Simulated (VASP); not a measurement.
Write the native input for VASP 6.6.1 that does the following.

| Property | Result |
| --- | --- |
| Task | single point |
| Functional | PBEsol |
| Potentials or basis | VASP PAW PBE potentials, release 64 (Cr_pv, V_sv, C) |
| Cutoff | 600 eV |
| k mesh | 11 × 11 × 11 |
| Occupations | fermi-dirac, width 0.05 eV |
| Spin | collinear spin, ferrimagnetic start |
| Starting moments | [3.0, -2.0, 0.0, 0.0] μB |
| Dipole correction | no |
| Further INCAR settings | ALGO = Normal; EDIFF = 1e-06; NBANDS = 28 |

The structure of VCrC2 lies in POSCAR:

```
VCrC2
1.0
    1.4606320425      0.8432963029      4.7393853233
   -1.4606320425      0.8432963029      4.7393853233
    0.0000000000     -1.6865926058      4.7393853233
Cr V C
1 1 2
Direct
    0.5000000000      0.5000000000      0.5000000000
    0.0000000000      0.0000000000      0.0000000000
    0.2487590000      0.2487590000      0.2487590000
    0.7512410000      0.7512410000      0.7512410000
```

One way to write it, as run:

INCAR

```
SYSTEM = VCrC2
PREC = Accurate ; ENCUT = 600
EDIFF = 1E-6 ; ISMEAR = -1
SIGMA = 0.05 ; LREAL = .FALSE.
LASPH = .TRUE. ; NELM = 200
ALGO = Normal ; ISIF = 2
LWAVE = .FALSE. ; LCHARG = .TRUE.
ISPIN = 2 ; MAGMOM = 3 -2 0 0
LORBIT = 11 ; LMAXMIX = 4
GGA = PS ; LELF = .TRUE.
LVHAR = .TRUE. ; NBANDS = 28
GGA_COMPAT = .FALSE.
```

KPOINTS

```
regular mesh
0
G
  11 11 11
  0 0 0
```

Potentials or basis: VASP PAW PBE potentials, release 64 (Cr_pv, V_sv, C).

Run with:

```bash
$ cat potpaw_PBE.64/Cr_pv/POTCAR potpaw_PBE.64/V_sv/POTCAR potpaw_PBE.64/C/POTCAR > POTCAR
$ mpirun -np 1 vasp_std > vasp.out
```

Results of the run:

| Item | Value |
| --- | --- |
| Pressure | -11.7 GPa |
| Largest force | 0.005 eV/Å |
| Net moment | 0.06 μB per cell |
| Site moments | Cr +0.06; V +0.00; C -0.00 μB |
| Valence electrons inside the program's atomic spheres | Cr 11.12; V 11.79; C 2.40 |

Caveat: the cell stands under tension; an empty level that is flat over the whole mesh can mark a ghost state of the potentials, or a narrow d or f band; the PAW data sets were made with another functional, which shifts forces and pressure a little.

Wall time 12 min on 1 thread of Oxide Virtual Turin-like Processor, with other jobs on the host, peak memory 0.45 GiB.
